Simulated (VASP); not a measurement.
# PbSe (Fm-3m) in VASP: notebook

The runs below take PbSe through single point, with LDA, PBEsol.

Program: VASP 6.6.1. These are calculated values, not measurements. Logs are shortened: lines on timing, memory, paths and dates and some standing lists are left out, and cuts for length are marked.

## Step 1: The cell of the first run

It takes space group Fm-3m (No. 225, cubic). Conventional cell: a = 6.108 Å, b = 6.108 Å, c = 6.108 Å, α = 90.00°, β = 90.00°, γ = 90.00°. Within 4.0 Å of Pb (site symmetry m-3m) lie 6 Se at 3.05 Å. Within 4.0 Å of Se (site symmetry m-3m) lie 6 Pb at 3.05 Å.

## Step 2: Single point, LDA, non-collinear spin, zero start, spin-orbit coupling

INCAR

```
SYSTEM = PbSe
PREC = Accurate
ENCUT = 500
EDIFF = 1E-6
ISMEAR = 0
SIGMA = 0.01
LREAL = .FALSE.
LASPH = .TRUE.
NELM = 200
ALGO = Normal
ISIF = 2
LWAVE = .FALSE.
LCHARG = .TRUE.
LNONCOLLINEAR = .TRUE.
MAGMOM = 0 0 0 0 0 0
LORBIT = 11
LSORBIT = .TRUE.
GGA_COMPAT = .FALSE.
LORBMOM = .TRUE.
LVHAR = .TRUE.
NBANDS = 32
```

KPOINTS

```
Automatic mesh
0
G
  10 10 10
  0 0 0
```

POSCAR

```
PbSe
1.0
    0.0000000000      3.0540837278      3.0540837278
    3.0540837278      0.0000000000      3.0540837278
    3.0540837278      3.0540837278      0.0000000000
Pb Se
1 1
Direct
    0.0000000000      0.0000000000      0.0000000000
    0.5000000000      0.5000000000      0.5000000000
```

Potentials or basis: VASP PAW LDA potentials, release 64 (Pb_d, Se).

Command:

```
$ cat potpaw_LDA.64/Pb_d/POTCAR potpaw_LDA.64/Se/POTCAR > POTCAR
$ mpirun -np 1 vasp_ncl > vasp.out
```

OUTCAR:

```text
SYSTEM = PbSe
   PREC = Accurate
   ENCUT = 500
   EDIFF = 1E-6
   ISMEAR = 0
   LREAL = .FALSE.
   LASPH = .TRUE.
   NELM = 200
   ISIF = 2
   LNONCOLLINEAR = .TRUE.
   LORBIT = 11
   LSORBIT = .TRUE.

 ion  position               nearest neighbor table
   1  0.000  0.000  0.000-   2 3.05   2 3.05   2 3.05   2 3.05   2 3.05   2 3.05
   2  0.500  0.500  0.500-   1 3.05   1 3.05   1 3.05   1 3.05   1 3.05   1 3.05

  LATTYP: Found a face centered cubic cell.
 ALAT       =     6.1081674556

  Lattice vectors:

 A1 = (   0.0000000000,   3.0540837278,   3.0540837278)
 A2 = (   3.0540837278,   0.0000000000,   3.0540837278)
 A3 = (   3.0540837278,   3.0540837278,   0.0000000000)

Analysis of symmetry for initial positions (statically):
=====================================================================
 Subroutine PRICEL returns:
 Original cell was already a primitive cell.

 Routine SETGRP: Setting up the symmetry group for a
 face centered cubic supercell.

 Subroutine GETGRP returns: Found 48 space group operations
 (whereof 48 operations were pure point group operations)
 out of a pool of 48 trial point group operations.

The static configuration has the point symmetry O_h .

Analysis of symmetry for dynamics (positions and initial velocities):
=====================================================================
 Subroutine PRICEL returns:
 Original cell was already a primitive cell.

 Routine SETGRP: Setting up the symmetry group for a
 face centered cubic supercell.

 Subroutine GETGRP returns: Found 48 space group operations
 (whereof 48 operations were pure point group operations)
 out of a pool of 48 trial point group operations.

The dynamic configuration has the point symmetry O_h .

Analysis of structural, dynamic, and magnetic symmetry:
=====================================================================
 Subroutine PRICEL returns:
 Original cell was already a primitive cell.

 Routine SETGRP: Setting up the symmetry group for a
 face centered cubic supercell.

 Subroutine GETGRP returns: Found 48 space group operations
 (whereof 48 operations were pure point group operations)
 out of a pool of 48 trial point group operations.

The overall configuration has the point symmetry O_h .

 Subroutine INISYM returns: Found 48 space group operations
 (whereof 48 operations are pure point group operations),
 and found     1 'primitive' translations

----------------------------------------------------------------------------------------

                                     Primitive cell

  volume of cell :      56.9735

  direct lattice vectors                    reciprocal lattice vectors
[... 1012 lines left out ...]

  FREE ENERGIE OF THE ION-ELECTRON SYSTEM (eV)
  ---------------------------------------------------
  free  energy   TOTEN  =        -9.8919986994 eV

  energy  without entropy=       -9.8919986994  energy(sigma->0) =       -9.89199870

 orbital moment (x)

 # of ion     p       d       tot
 ----------------------------------------
  1        -0.000   0.000   0.000
  2        -0.000   0.000  -0.000
 ----------------------------------------
           -0.000   0.000   0.000

 orbital moment (y)

 # of ion     p       d       tot
 ----------------------------------------
  1        -0.000   0.000   0.000
  2         0.000  -0.000   0.000
 ----------------------------------------
            0.000   0.000   0.000

 orbital moment (z)

 # of ion     p       d       tot
 ----------------------------------------
  1         0.000   0.000   0.000
  2         0.000   0.000   0.000
 ----------------------------------------
            0.000   0.000   0.000

 Spin-Orbit-Coupling matrix elements

 Ion:    1  E_soc:     -0.8799294
 l=   1
     0.0000000    -0.0782065    -0.0782065
    -0.0782065     0.0000000    -0.0782065
    -0.0782065    -0.0782065     0.0000000
 l=   2
     0.0000000    -0.0137500     0.0000000    -0.0137500    -0.0546984
    -0.0137500     0.0000000    -0.0410238    -0.0137500    -0.0136746
     0.0000000    -0.0410238     0.0000000    -0.0410238     0.0000000
    -0.0137500    -0.0137500    -0.0410238     0.0000000    -0.0136746
    -0.0546984    -0.0136746     0.0000000    -0.0136746     0.0000000
 l=   3
     0.0000000     0.0000000     0.0000000     0.0000000     0.0000000     0.0000000     0.0000000
     0.0000000     0.0000000     0.0000000     0.0000000     0.0000000     0.0000000     0.0000000
     0.0000000     0.0000000     0.0000000     0.0000000     0.0000000     0.0000000     0.0000000
     0.0000000     0.0000000     0.0000000     0.0000000     0.0000000     0.0000000     0.0000000
     0.0000000     0.0000000     0.0000000     0.0000000     0.0000000     0.0000000     0.0000000
     0.0000000     0.0000000     0.0000000     0.0000000     0.0000000     0.0000000     0.0000000
     0.0000000     0.0000000     0.0000000     0.0000000     0.0000000     0.0000000     0.0000000

 Ion:    2  E_soc:     -0.0525585
 l=   1
     0.0000000    -0.0087779    -0.0087779
    -0.0087779     0.0000000    -0.0087779
    -0.0087779    -0.0087779     0.0000000
 l=   2
     0.0000000    -0.0000023     0.0000000    -0.0000023     0.0000204
    -0.0000023     0.0000000     0.0000153    -0.0000023     0.0000051
     0.0000000     0.0000153     0.0000000     0.0000153     0.0000000
    -0.0000023    -0.0000023     0.0000153     0.0000000     0.0000051
     0.0000204     0.0000051     0.0000000     0.0000051     0.0000000
 l=   3
     0.0000000     0.0000000     0.0000000     0.0000000     0.0000000     0.0000000     0.0000000
     0.0000000     0.0000000     0.0000000     0.0000000     0.0000000     0.0000000     0.0000000
     0.0000000     0.0000000     0.0000000     0.0000000     0.0000000     0.0000000     0.0000000
     0.0000000     0.0000000     0.0000000     0.0000000     0.0000000     0.0000000     0.0000000
     0.0000000     0.0000000     0.0000000     0.0000000     0.0000000     0.0000000     0.0000000
     0.0000000     0.0000000     0.0000000     0.0000000     0.0000000     0.0000000     0.0000000
     0.0000000     0.0000000     0.0000000     0.0000000     0.0000000     0.0000000     0.0000000

 total charge

# of ion       s       p       d       tot
------------------------------------------
    1        1.459   0.584   9.837  11.879
    2        1.477   2.304   0.019   3.800
--------------------------------------------------
tot          2.936   2.888   9.855  15.679

 magnetization (x)

# of ion       s       p       d       tot
------------------------------------------
    1        0.000  -0.000   0.000  -0.000
    2       -0.000   0.000  -0.000  -0.000
--------------------------------------------------
tot         -0.000  -0.000   0.000  -0.000

 magnetization (y)

# of ion       s       p       d       tot
------------------------------------------
    1        0.000   0.000   0.000   0.000
    2        0.000  -0.000  -0.000   0.000
--------------------------------------------------
tot          0.000  -0.000  -0.000   0.000

 magnetization (z)

# of ion       s       p       d       tot
------------------------------------------
    1        0.000   0.000   0.000   0.000
    2       -0.000   0.000   0.000  -0.000
--------------------------------------------------
tot         -0.000   0.000   0.000  -0.000
```

stdout:

```text
POSCAR found type information on POSCAR PbSe
 POSCAR found :  2 types and       2 ions
 scaLAPACK will be used
 LDA part: xc-table for (Slater(with rela. corr.)+CA(PZ))
 , standard interpolation
 POSCAR, INCAR and KPOINTS ok, starting setup
 FFT: planning ... GRIDC
 FFT: planning ... GRID_SOFT
 FFT: planning ... GRID
 WAVECAR not read
 entering main loop
```

Wall time 3.2 min (1 thread of Oxide Virtual Turin-like, shared host); peak memory 0.27 GiB.

What came out:

```
Free energy                                           : -9.8920 eV
Pressure                                              : -1.9 GPa
Net moment                                            : 0.00 μB per cell
Valence electrons inside the program's atomic spheres : Pb 11.88; Se 3.80
```

Moments on the atoms (μB; x, y, z):
```
Pb  0.00 0.00 0.00
Se  0.00 0.00 0.00
```

## Step 3: Single point, PBEsol, non-collinear spin, zero start, spin-orbit coupling

This run uses another cell than the first one, of 29.37 Å³/atom.

INCAR

```
PREC = Accurate
ENCUT = 500
EDIFF = 1E-6
ISMEAR = 0
SIGMA = 0.01
LREAL = F
LASPH = T
NELM = 200
ALGO = Normal
ISIF = 2
LWAVE = F
LCHARG = T
MAGMOM = 0 0 0 0 0 0
LORBIT = 11
LSORBIT = T
GGA_COMPAT = F
LORBMOM = T
GGA = PS
LVHAR = T
NBANDS = 32
```

KPOINTS

```
Automatic mesh
0
Gamma
  10 10 10
```

POSCAR

```
PbSe
1.0
    0.0000000000      3.0852500000      3.0852500000
    3.0852500000      0.0000000000      3.0852500000
    3.0852500000      3.0852500000      0.0000000000
Pb Se
1 1
Direct
    0.0000000000      0.0000000000      0.0000000000
    0.5000000000      0.5000000000      0.5000000000
```

Potentials or basis: VASP PAW PBE potentials, release 64 (Pb_d, Se).

Command:

```
$ cat potpaw_PBE.64/Pb_d/POTCAR potpaw_PBE.64/Se/POTCAR > POTCAR
$ mpirun -np 1 vasp_ncl > vasp.out
```

OUTCAR:

```text
PREC = Accurate
   ENCUT = 500
   EDIFF = 1E-6
   ISMEAR = 0
   LREAL = F
   LASPH = T
   NELM = 200
   ISIF = 2
   LORBIT = 11
   LSORBIT = T
   GGA = PS

 ion  position               nearest neighbor table
   1  0.000  0.000  0.000-   2 3.09   2 3.09   2 3.09   2 3.09   2 3.09   2 3.09
   2  0.500  0.500  0.500-   1 3.09   1 3.09   1 3.09   1 3.09   1 3.09   1 3.09

  LATTYP: Found a face centered cubic cell.
 ALAT       =     6.1705000000

  Lattice vectors:

 A1 = (   0.0000000000,   3.0852500000,   3.0852500000)
 A2 = (   3.0852500000,   0.0000000000,   3.0852500000)
[... 1131 lines left out ...]
     0.0000178     0.0000044     0.0000000     0.0000044     0.0000000
 l=   3
     0.0000000     0.0000000     0.0000000     0.0000000     0.0000000     0.0000000     0.0000000
     0.0000000     0.0000000     0.0000000     0.0000000     0.0000000     0.0000000     0.0000000
     0.0000000     0.0000000     0.0000000     0.0000000     0.0000000     0.0000000     0.0000000
     0.0000000     0.0000000     0.0000000     0.0000000     0.0000000     0.0000000     0.0000000
     0.0000000     0.0000000     0.0000000     0.0000000     0.0000000     0.0000000     0.0000000
     0.0000000     0.0000000     0.0000000     0.0000000     0.0000000     0.0000000     0.0000000
     0.0000000     0.0000000     0.0000000     0.0000000     0.0000000     0.0000000     0.0000000

 total charge

# of ion       s       p       d       tot
------------------------------------------
    1        1.453   0.553   9.837  11.843
    2        1.472   2.292   0.017   3.781
--------------------------------------------------
tot          2.925   2.846   9.854  15.625

 magnetization (x)

# of ion       s       p       d       tot
------------------------------------------
    1       -0.000  -0.000   0.000  -0.000
    2        0.000  -0.000   0.000  -0.000
--------------------------------------------------
tot         -0.000  -0.000   0.000  -0.000

 magnetization (y)

# of ion       s       p       d       tot
------------------------------------------
    1       -0.000   0.000   0.000  -0.000
    2       -0.000   0.000   0.000   0.000
--------------------------------------------------
tot         -0.000   0.000   0.000  -0.000

 magnetization (z)

# of ion       s       p       d       tot
------------------------------------------
    1        0.000   0.000   0.000   0.000
    2        0.000  -0.000   0.000  -0.000
--------------------------------------------------
tot          0.000  -0.000   0.000  -0.000
```

OSZICAR:

```text
N       E                     dE             d eps       ncg     rms          rms(c)
DAV:   1     0.202246965167E+03    0.20225E+03   -0.87698E+03  3008   0.125E+03
DAV:   2     0.116119191088E+02   -0.19064E+03   -0.18187E+03  3128   0.361E+02
DAV:   3    -0.867293596492E+01   -0.20285E+02   -0.19846E+02  3880   0.135E+02
DAV:   4    -0.952969392534E+01   -0.85676E+00   -0.85533E+00  3528   0.296E+01
DAV:   5    -0.956666856667E+01   -0.36975E-01   -0.36973E-01  4616   0.623E+00    0.252E+00
DAV:   6    -0.933419545444E+01    0.23247E+00   -0.49152E-01  4240   0.615E+00    0.138E+00
DAV:   7    -0.933323776634E+01    0.95769E-03   -0.10338E-01  3752   0.166E+00    0.825E-01
DAV:   8    -0.933376359249E+01   -0.52583E-03   -0.80633E-03  3896   0.104E+00    0.396E-01
DAV:   9    -0.933382671695E+01   -0.63124E-04   -0.71183E-04  3688   0.235E-01    0.135E-01
DAV:  10    -0.933369054276E+01    0.13617E-03   -0.82451E-04  4232   0.294E-01    0.335E-02
DAV:  11    -0.933371100618E+01   -0.20463E-04   -0.10936E-04  3560   0.745E-02    0.118E-02
DAV:  12    -0.933371261359E+01   -0.16074E-05   -0.81410E-06  4344   0.312E-02    0.367E-03
DAV:  13    -0.933371253644E+01    0.77148E-07   -0.20411E-07  2224   0.631E-03
   1 F= -.93337125E+01 E0= -.93337125E+01  d E =-.909517E-12  mag=    -0.0000    -0.0000    -0.0000
```

stdout:

```text
POSCAR found type information on POSCAR PbSe
 POSCAR found :  2 types and       2 ions
 scaLAPACK will be used
 -----------------------------------------------------------------------------
|                                                                             |
|                                                                             |
|     You enforced a specific xc type in the INCAR file but a different       |
|     I HOPE YOU KNOW WHAT YOU ARE DOING!                                     |
|                                                                             |
 -----------------------------------------------------------------------------

 LDA part: xc-table for (Slater+PW92), standard interpolation
 POSCAR, INCAR and KPOINTS ok, starting setup
 FFT: planning ... GRIDC
 FFT: planning ... GRID_SOFT
 FFT: planning ... GRID
 WAVECAR not read
 entering main loop
```

It took 4.1 min on 1 thread of Oxide Virtual Turin-like, shared host; peak memory 0.34 GiB.

Results:

```yaml
Free_energy: -9.3337 eV
Pressure: -1.9 GPa
Net_moment: 0.00 μB per cell
Valence_electrons_inside_the_program's_atomic_spheres: Pb 11.84; Se 3.78
```

Moments on the atoms (μB; x, y, z):
```
Pb  0.00 0.00 0.00
Se  0.00 0.00 0.00
```

Caveat: the PAW data sets were made with another functional, which shifts forces and pressure a little.

## Step 4: Single point, LDA, non-collinear spin, zero start, spin-orbit coupling

This run uses another cell than the first one, of 29.37 Å³/atom.

INCAR

```
PREC = Accurate
ENCUT = 500
EDIFF = 1E-6
ISMEAR = 0
SIGMA = 0.01
LREAL = False
LASPH = True
NELM = 200
ALGO = Normal
ISIF = 2
LWAVE = False
LCHARG = False
MAGMOM = 0 0 0 0 0 0
LORBIT = 11
LSORBIT = True
GGA_COMPAT = False
LORBMOM = True
NBANDS = 32
```

KPOINTS

```
regular mesh
0
Gamma
  10 10 10
```

POSCAR is that of step 3.

Potentials or basis: VASP PAW LDA potentials, release 64 (Pb_d, Se).

Command:

```
$ cat potpaw_LDA.64/Pb_d/POTCAR potpaw_LDA.64/Se/POTCAR > POTCAR
$ mpirun -np 1 vasp_ncl > vasp.out
```

Run time: 3.8 min. Hardware: 1 thread of Oxide Virtual Turin-like, shared host; peak memory 0.28 GiB.

The run converged. Its results:

* Free energy: -9.8632 eV
* Pressure: -3.3 GPa
* Net moment: 0.00 μB per cell
* Valence electrons inside the program's atomic spheres: Pb 11.86; Se 3.79

Moments on the atoms (μB; x, y, z):
```
Pb  0.00 0.00 0.00
Se  0.00 0.00 0.00
```

Caveat: the cell stands under tension.

## Step 5: Summary

```csv
level,potentials or basis,cell,pressure (GPa),moment (μB)
LDA,"VASP PAW LDA potentials, release 64 (Pb_d, Se)","a = 4.319 Å, angles 60.0°, 2 atoms",-1.9,0.00
PBEsol,"VASP PAW PBE potentials, release 64 (Pb_d, Se)","a = 4.363 Å, angles 60.0°, 2 atoms",-1.9,0.00
LDA,"VASP PAW LDA potentials, release 64 (Pb_d, Se)","a = 4.363 Å, angles 60.0°, 2 atoms",-3.3,0.00
```

Alike in all rows: task single point; spin non-collinear, zero start, SOC; k mesh 10 × 10 × 10; cutoff (eV) 500; smearing gaussian 0.01 eV.

Caveats: the PAW data sets were made with another functional, which shifts forces and pressure a little (at least some runs); the cell stands under tension (at least some runs).

Total energies depend on the potentials used, so only differences within one code and one set of settings carry meaning.
